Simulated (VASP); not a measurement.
# NbTe in VASP: notebook, part 2 of 2

VASP 6.6.1. Earlier steps stand in the parts before.

## (4) Relaxation of cell and atoms, PBE

File INCAR:

```
SYSTEM = NbTe
ALGO = Fast
EDIFF = 1E-6
EDIFFG = -0.01
ENCUT = 600
GGA = PE
IBRION = 2
ISIF = 3
ISMEAR = 0
LASPH = .True.
LCHARG = .False.
LREAL = .False.
LWAVE = .False.
NELM = 60
NSW = 100
PREC = Accurate
SIGMA = 0.1
```

File KPOINTS:

```
k-points
0
Gamma
  18 18 16
  0 0 0
```

File POSCAR:

```
NbTe
1.0
    3.6821675339      0.0000000000      0.0000000000
   -1.8410837670      3.1888506254      0.0000000000
    0.0000000000      0.0000000000      3.7105882306
Nb Te
1 1
Direct
    0.3333333333      0.6666666667      0.5000000000
    0.6666666667      0.3333333333      0.0000000000
```

Potentials or basis: VASP PAW PBE potentials, release 64 (Nb_sv, Te).

The run is started by

```
> cat potpaw_PBE.64/Nb_sv/POTCAR potpaw_PBE.64/Te/POTCAR > POTCAR
> mpirun -np 1 vasp_std > vasp.out
```

OUTCAR:

```text
SYSTEM = NbTe
   EDIFF = 1E-6
   EDIFFG = -0.01
   ENCUT = 600
   GGA = PE
   IBRION = 2
   ISIF = 3
   ISMEAR = 0
   LASPH = .True.
   LREAL = .False.
   NELM = 60
   NSW = 100
   PREC = Accurate

 ion  position               nearest neighbor table
   1  0.333  0.667  0.500-   2 2.82   2 2.82   2 2.82   2 2.82   2 2.82   2 2.82
   2  0.667  0.333  0.000-   1 2.82   1 2.82   1 2.82   1 2.82   1 2.82   1 2.82

  LATTYP: Found a hexagonal cell.
 ALAT       =     3.6821675339
 C/A-ratio  =     1.0077184692

  Lattice vectors:

 A1 = (   3.6821675339,   0.0000000000,   0.0000000000)
 A2 = (  -1.8410837670,   3.1888506254,   0.0000000000)
 A3 = (   0.0000000000,   0.0000000000,   3.7105882306)

Analysis of symmetry for initial positions (statically):
=====================================================================
 Subroutine PRICEL returns:
 Original cell was already a primitive cell.

 Routine SETGRP: Setting up the symmetry group for a
 hexagonal supercell.

 Subroutine GETGRP returns: Found 12 space group operations
 (whereof 12 operations were pure point group operations)
 out of a pool of 24 trial point group operations.

The static configuration has the point symmetry D_3h.

Analysis of symmetry for dynamics (positions and initial velocities):
=====================================================================
 Subroutine PRICEL returns:
 Original cell was already a primitive cell.

 Routine SETGRP: Setting up the symmetry group for a
 hexagonal supercell.

 Subroutine GETGRP returns: Found 12 space group operations
 (whereof 12 operations were pure point group operations)
 out of a pool of 24 trial point group operations.

The dynamic configuration has the point symmetry D_3h.

 Subroutine INISYM returns: Found 12 space group operations
 (whereof 12 operations are pure point group operations),
 and found     1 'primitive' translations

----------------------------------------------------------------------------------------

                                     Primitive cell

  volume of cell :      43.5693

  direct lattice vectors                    reciprocal lattice vectors
     3.682167534  0.000000000  0.000000000     0.271579169  0.156796306  0.000000000
    -1.841083767  3.188850625  0.000000000     0.000000000  0.313592613  0.000000000
     0.000000000  0.000000000  3.710588231     0.000000000  0.000000000  0.269499049

  length of vectors
     3.682167534  3.682167534  3.710588231     0.313592613  0.313592613  0.269499049

  position of ions in fractional coordinates (direct lattice)
     0.333333333  0.666666667  0.500000000
     0.666666667  0.333333333  0.000000000

  ion indices of the primitive-cell ions
   primitive index   ion index
                 1           1
                 2           2

----------------------------------------------------------------------------------------

 KPOINTS: k-points

Automatic generation of k-mesh.
 Grid dimensions read from file:
 generate k-points for:   18   18   16

 Generating k-lattice:

  Cartesian coordinates                     Fractional coordinates (reciprocal lattice)
[... 52 lines left out ...]
   ISTART =      0    job   : 0-new  1-cont  2-samecut
   ICHARG =      2    charge: 1-file 2-atom 10-const
   ISPIN  =      1    spin polarized calculation?
   LNONCOLLINEAR =      F non collinear calculations
   LSORBIT =      F    spin-orbit coupling
   LASPH  =      T    aspherical Exc in radial PAW
   ENCUT  =  600.0 eV  44.10 Ry    6.64 a.u.   7.35  7.35  7.41*2*pi/ulx,y,z
   NELM   =     60;   NELMIN=  2; NELMDL= -5     # of ELM steps
   EDIFF  = 0.1E-05   stopping-criterion for ELM
   LREAL  =      F    real-space projection
   EDIFFG = -.1E-01   stopping-criterion for IOM
   NSW    =    100    number of steps for IOM
   IBRION =      2    ionic relax: 0-MD 1-quasi-New 2-CG
   NFREE  =      1    steps in history (QN), initial steepest desc. (CG)
   ISIF   =      3    stress and relaxation
   ISYM   =      2    0-nonsym 1-usesym 2-fastsym
   POTIM  = 0.5000    time-step for ionic-motion
   TEBEG  =    0.0;   TEEND  =   0.0 temperature during run
   PSTRESS=    0.0 pullay stress
   NELECT =      19.0000    total number of electrons
   NUPDOWN=      -1.0000    fix difference up-down
   EMIN   =  10.00;   EMAX   =-10.00  energy-range for DOS
   EFERMI =   0.00;   METHOD = LEGACY
   ISMEAR =     0;   SIGMA  =   0.10  broadening in eV -4-tet -1-fermi 0-gaus
   EFERMI_NEDOS =   21; number of points for ismear=-14 and -15
   IALGO  =     68    algorithm
   IMIX   =      4    mixing-type and parameters
     AMIX     =   0.40;   BMIX     =  1.00
     AMIX_MAG =   1.60;   BMIX_MAG =  1.00
  volume/ion in A,a.u.               =      21.78       147.01
  Fermi-wavevector in a.u.,A,eV,Ry     =   1.241459  2.346018 20.969592  1.541222
  Thomas-Fermi vector in A             =   2.375856
   LORBIT       =      0    0 simple, 1 ext, 2 COOP (PROOUT), +10 PAW based schemes
   GGA     = PE    functional components
   LHFCALC =     F    Hartree Fock is set to
   AEXX    =    0.0000 exact exchange contribution
   IVDW    =     0    specifies the selected vdW correction
   LEPSILON=     F    determine dielectric tensor
   LRPA    =     F    only Hartree local field effects (RPA)
 conjugate gradient relaxation of ions
 non-spin polarized calculation
 RMM-DIIS sequential band-by-band and
 Gauss-broadening in eV      SIGMA  =   0.10
  energy-cutoff  :      600.00
  volume of cell :       43.57
 maximum number of plane-waves:      1509
 NGX is ok and might be reduce to    30
   NGX = 15   NGY = 15   NGZ = 15

--------------------------------------- Ionic step        1  -------------------------------------------

 number of electron      19.0000001 magnetization

 Free energy of the ion-electron system (eV)
  ---------------------------------------------------
  ext. energy  EPLUGINS =         0.00000000
  ---------------------------------------------------
  free energy    TOTEN  =       -13.63643230 eV

  energy without entropy =      -13.62927765  energy(sigma->0) =      -13.63285497

------------------------ aborting loop because EDIFF is reached ----------------------------------------

  FORCE on cell =-STRESS in cart. coord.  units (eV):
  Direction    XX          YY          ZZ          XY          YZ          ZX
  --------------------------------------------------------------------------------------
  -------------------------------------------------------------------------------------
  Total       -0.0254054     -0.0254054     -0.1254149      0.0000000      0.0000000      0.0000000
  in kB       -0.9342349     -0.9342349     -4.6118935      0.0000000      0.0000000      0.0000000
  external PRESSURE =      -2.1601211 kB  Pullay stress =       0.0000000 kB
[... 203 lines left out ...]
--------------------------------------- Ionic step        7  -------------------------------------------

 number of electron      19.0000001 magnetization

 Free energy of the ion-electron system (eV)
  ---------------------------------------------------
  ext. energy  EPLUGINS =         0.00000000
  ---------------------------------------------------
  free energy    TOTEN  =       -13.63655759 eV

  energy without entropy =      -13.62939605  energy(sigma->0) =      -13.63297682

 E-fermi :  11.1108     XC(G=0): -11.3188

 val. band max:       11.1085871290   @ k =   0.3333  -0.0000   0.1250
 cond. band min:      11.1144662188   @ k =   0.3333   0.0556   0.1250
 fundamental gap:      0.0058790897
 Fermi energy:        11.1108472530

 k-point     1 :       0.0000    0.0000    0.0000
  band No.  band energies     occupation
      1     -44.4368      2.00000
      2     -20.6334      2.00000
      3     -20.4386      2.00000
      4     -20.4386      2.00000
      5      -3.1445      2.00000
      6       8.0300      2.00000
      7       8.0300      2.00000
      8       8.1131      2.00000
      9       8.7377      2.00000
     10      11.2751      0.02018
     11      11.2751      0.02018
     12      13.6202      0.00000
     13      13.6207      0.00000
[... 354 lines left out ...]
  band No.  band energies     occupation
      1     -44.4274      2.00000
      2     -20.6096      2.00000
      3     -20.5700      2.00000
      4     -20.4807      2.00000
      5      -1.4486      2.00000
      6       4.1411      2.00000
      7       7.2912      2.00000
      8       7.4437      2.00000
      9       9.4499      2.00000
     10      10.7146      2.00000
     11      11.9926      0.00000
     12      12.5808      0.00000
     13      14.5181      0.00000

 [... further k-points ...]

------------------------ aborting loop because EDIFF is reached ----------------------------------------

  FORCE on cell =-STRESS in cart. coord.  units (eV):
  Direction    XX          YY          ZZ          XY          YZ          ZX
  --------------------------------------------------------------------------------------
  -------------------------------------------------------------------------------------
  Total        0.0116059      0.0116059     -0.0111534     -0.0000000     -0.0000000      0.0000000
  in kB        0.4273721      0.4273721     -0.4107100     -0.0000000     -0.0000000      0.0000000
  external PRESSURE =       0.1480114 kB  Pullay stress =       0.0000000 kB
[... 17 lines left out ...]
  FREE ENERGIE OF THE ION-ELECTRON SYSTEM (eV)
  ---------------------------------------------------
  free  energy   TOTEN  =       -13.6365575891 eV

  energy  without entropy=      -13.6293960536  energy(sigma->0) =      -13.63297682

 reached required accuracy - stopping structural energy minimisation
```

OSZICAR:

```text
N       E                     dE             d eps       ncg     rms          rms(c)
DAV:   1     0.172108420806E+03    0.17211E+03   -0.10536E+04  8658   0.150E+03
DAV:   2    -0.519146861355E+00   -0.17263E+03   -0.16919E+03 10348   0.477E+02
DAV:   3    -0.136476169462E+02   -0.13128E+02   -0.12853E+02 17097   0.961E+01
DAV:   4    -0.140378178668E+02   -0.39020E+00   -0.38655E+00 11022   0.157E+01
[... 55 lines left out ...]
DAV:   1    -0.136366768778E+02   -0.14792E-03   -0.59765E-03 10068   0.934E-01    0.681E-02
RMM:   2    -0.136365773173E+02    0.99560E-04   -0.28628E-04  9664   0.198E-01    0.285E-02
RMM:   3    -0.136365570954E+02    0.20222E-04   -0.10096E-04 10074   0.947E-02    0.822E-03
RMM:   4    -0.136365574630E+02   -0.36753E-06   -0.24875E-05 10714   0.455E-02    0.362E-03
RMM:   5    -0.136365575891E+02   -0.12619E-06   -0.65212E-06  7553   0.230E-02
   7 F= -.13636558E+02 E0= -.13632977E+02  d E =-.294100E-04
```

It took 16 min on 1 thread of Oxide Virtual Turin-like, shared host; peak memory 0.37 GiB.

What came out:

```yaml
Free_energy: -13.6366 eV
Relaxed_volume: 21.75 Å³/atom
Relaxed_cell: a = 3.683 Å, b = 3.683 Å, c = 3.703 Å, α = 90.00°, β = 90.00°, γ = 120.00°
Space_group_after_relaxing_to_0.1_Å: P-6m2 (No. 187)
Energy_gained_by_relaxing: 0.1 meV/atom
Ionic_steps: 7
Pressure_after_relaxing: 0.0 GPa
Band_gap_on_the_k_mesh: zero (an odd number of electrons rules out a gap without spin polarisation)
```

The path:
```
step  energy change (eV)  largest force (eV/Å)  pressure (GPa)  volume (Å³)
   1              0.0000                0.0000           -0.22        43.57
   2              0.0000                0.0000            0.34        43.38
   3             -0.0001                0.0000            0.09        43.48
   4             -0.0001                0.0000            0.05        43.49
   5             -0.0001                0.0000            0.03        43.49
   6             -0.0001                0.0000            0.03        43.49
   7             -0.0001                0.0000            0.01        43.51
```

Final structure:
```
CELL_PARAMETERS angstrom
3.68316 0.00000 0.00000
-1.84158 3.18971 0.00000
0.00000 0.00000 3.70350
ATOMIC_POSITIONS crystal
Nb 0.33333 0.66667 0.50000
Te 0.66667 0.33333 0.00000
```

Caveat: spin-orbit coupling is left out, which moves the levels of the heavy elements.

## (5) Summary

| task | cell | k mesh | cutoff (eV) | smearing | gap on the mesh (eV) | pressure (GPa) |
| --- | --- | --- | --- | --- | --- | --- |
| single point | a = 3.686, b = 3.711, c = 6.375 Å, 4 atoms, atomic positions A | 6 × 6 × 4 | 520 | gaussian 0.2 eV | none | -0.2 |
| single point | a = 3.686, b = 3.686, c = 3.704 Å, angles 90.0, 90.0, 120.0°, 2 atoms, atomic positions B | 18 × 18 × 16 | 520 | gaussian 0.1 eV | none | -0.2 |
| relaxation of cell and atoms | relaxed from a = 3.682, b = 3.682, c = 3.711 Å, angles 90.0, 90.0, 120.0°, 2 atoms, atomic positions B | 18 × 18 × 16 | 600 | gaussian 0.1 eV | none | 0.0 |

Alike in all rows: level PBE; potentials or basis VASP PAW PBE potentials, release 64 (Nb_sv, Te); no spin polarisation.

Caveats: spin-orbit coupling is left out, which moves the levels of the heavy elements.

Absolute energies hang on the potentials; compare differences alone.

The gap in the log of VASP goes by the Fermi energy; the results here count the filled bands.